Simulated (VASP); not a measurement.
Set up this calculation in VASP 6.6.1, as the native input.

| Property | Result |
| --- | --- |
| Task | single point |
| Functional | PBE |
| Potentials or basis | VASP PAW PBE potentials, release 64 (Co, O) |
| Cutoff | 520 eV |
| k mesh | 18 × 18 × 18 |
| Occupations | gaussian, width 0.1 eV |
| Spin | no spin polarisation |
| Dipole correction | no |
| Further INCAR settings | ALGO = Normal; EDIFF = 1e-06; NBANDS = 14 |

The structure of CoO lies in POSCAR:

```
CoO
1.0
    1.5054695445      0.8691832468      2.4399269062
   -1.5054695445      0.8691832468      2.4399269062
    0.0000000000     -1.7383664936      2.4399269062
Co O
1 1
Direct
    0.0000000000      0.0000000000      0.0000000000
    0.5000000000      0.5000000000      0.5000000000
```

One way to write it, as run:

INCAR

```
  ALGO = Normal
  EDIFF = 1E-6
  ENCUT = 520
  GGA = PE
  ISIF = 2
  ISMEAR = 0
  LASPH = T
  LCHARG = F
  LREAL = F
  LWAVE = F
  NBANDS = 14
  NELM = 60
  PREC = Accurate
  SIGMA = 0.1
```

KPOINTS

```
k-points
0
Gamma
  18 18 18
```

Potentials or basis: VASP PAW PBE potentials, release 64 (Co, O).

The run is started by

```console
$ cat potpaw_PBE.64/Co/POTCAR potpaw_PBE.64/O/POTCAR > POTCAR
$ mpirun -np 1 vasp_std > vasp.out
```

Results of the run:

The pressure is -18.5 GPa and the band gap on the k mesh is zero (an odd number of electrons rules out a gap without spin polarisation).

Caveat: the cell stands under tension; an odd number of electrons without spin polarisation forces a metal; a magnetic or distorted state may lie lower; the run has no spin polarisation; semilocal functionals often make such compounds metallic where correlation or magnetic order opens a gap, which also shifts bond lengths.

Run time: 2.5 min on 1 thread of Intel Xeon 8259CL (shared host), peak memory 0.25 GiB.
